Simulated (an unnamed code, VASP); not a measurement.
One calculation of Bi2Te3, two programs

INCAR

```
  PREC = Accurate
  ENCUT = 520
  EDIFF = 1E-7
  ISMEAR = -1
  SIGMA = 0.05
  LREAL = F
  LASPH = T
  NELM = 80
  ALGO = Normal
  ISIF = 2
  LWAVE = F
  LCHARG = F
  GGA = PE
  NBANDS = 32
```

File KPOINTS:

```
regular mesh
0
Gamma
  6 6 6
```

File POSCAR:

```
Bi2Te3
1.0
    2.1930000000      1.2661291403     10.1656666667
   -2.1930000000      1.2661291403     10.1656666667
    0.0000000000     -2.5322582807     10.1656666667
Bi Te
2 3
Direct
    0.6000000000      0.6000000000      0.6000000000
    0.4000000000      0.4000000000      0.4000000000
    0.7905000000      0.7905000000      0.7905000000
    0.2095000000      0.2095000000      0.2095000000
    0.0000000000      0.0000000000      0.0000000000
```

The input input.yaml:

```yaml
crystal:
  lattice:
    - [2.193, 1.2661291403, 10.1656666667]
    - [-2.193, 1.2661291403, 10.1656666667]
    - [0.0, -2.5322582807, 10.1656666667]
  atoms:
    - { symbol: Bi, position: [0.6, 0.6, 0.6] }
    - { symbol: Bi, position: [0.4, 0.4, 0.4] }
    - { symbol: Te, position: [0.7905, 0.7905, 0.7905] }
    - { symbol: Te, position: [0.2095, 0.2095, 0.2095] }
    - { symbol: Te, position: [0.0, 0.0, 0.0] }
hamiltonian:
  xc: pbe
  pseudopotentials: { kind: paw }
kpoints:
  mp_grid: { grid: [6, 6, 6] }
  band_path:
    path:
      - [[0.0, 0.0, 0.0], [0.5, 0.0, 0.0], [0.5, 0.1770083925, -0.1770083925]]
      - [[0.8229916075, 0.5, 0.1770083925], [0.5, 0.5, 0.5], [0.0, 0.0, 0.0], [0.3385041962, 0.0, -0.3385041962]]
      - [[0.6614958038, 0.3385041962, 0.0], [0.5, 0.5, 0.0], [0.6614958038, 0.6614958038, 0.1770083925], [0.5, 0.5, 0.5]]
      - [[0.5, 0.0, 0.0], [0.8229916075, 0.3385041962, 0.3385041962]]
    npoints: 14
scf:
  occupations: { method: fermi_dirac, width: 0.05 }
  n_extra_bands: 12
output:
  forces: true
  stress: true
  eigenvalues: true
  fatbands: false
```

Alike in both runs: functional PBE; k mesh 6 × 6 × 6; occupations fermi-dirac, width 0.05 eV; no spin polarisation.

```csv
,VASP,unnamed code
version,VASP 6.6.1,unnamed code
potentials or method,"VASP PAW PBE potentials, release 64 (Bi_d, Te)",unnamed-code PAW
plane-wave cutoff (eV),520,420
valence electrons in the cell,48,78
task,single point,band structure
```

The unnamed code gave:

| Quantity | Value |
| --- | --- |
| gap on the k mesh at the Fermi level (eV) | 0.29 |
| least direct gap on the mesh (eV) | 0.29 |
| pressure (GPa) | 1.9 |
| traceless stress, the component that is largest in VASP (GPa) | -0.12 |
| rms of the force components (eV/Å) | 0.017 |

**Question.** Which values does VASP return?

**Answer.** gap on the k mesh at the Fermi level (eV): 0.28; least direct gap on the mesh (eV): 0.28; pressure (GPa): 1.9; traceless stress, the component that is largest in VASP (GPa): -0.12; rms of the force components (eV/Å): 0.011.

Atom by atom the forces differ by 0.006 eV/Å (rms over components). With one functional, cell and mesh, what is left measures potentials, basis and numerics. VASP's potentials hold 48 valence electrons a cell and the unnamed code's 78, so a difference there can come from the potentials and not from the codes.

Spin-orbit coupling is off throughout.

How long it took:

- unnamed code: 21 s of wall time on 2 threads of an Intel Xeon Platinum 8259CL (Skylake/Cascade Lake), started by `dft run input.yaml --threads 2 --pin off --max-ram 5632MiB --backend cpu --events-out ev --progress --plain --runs-dir out`.

Each run was timed once on a shared host, so it is rough. A time includes anything else that the run computed. The unnamed code was a development build.
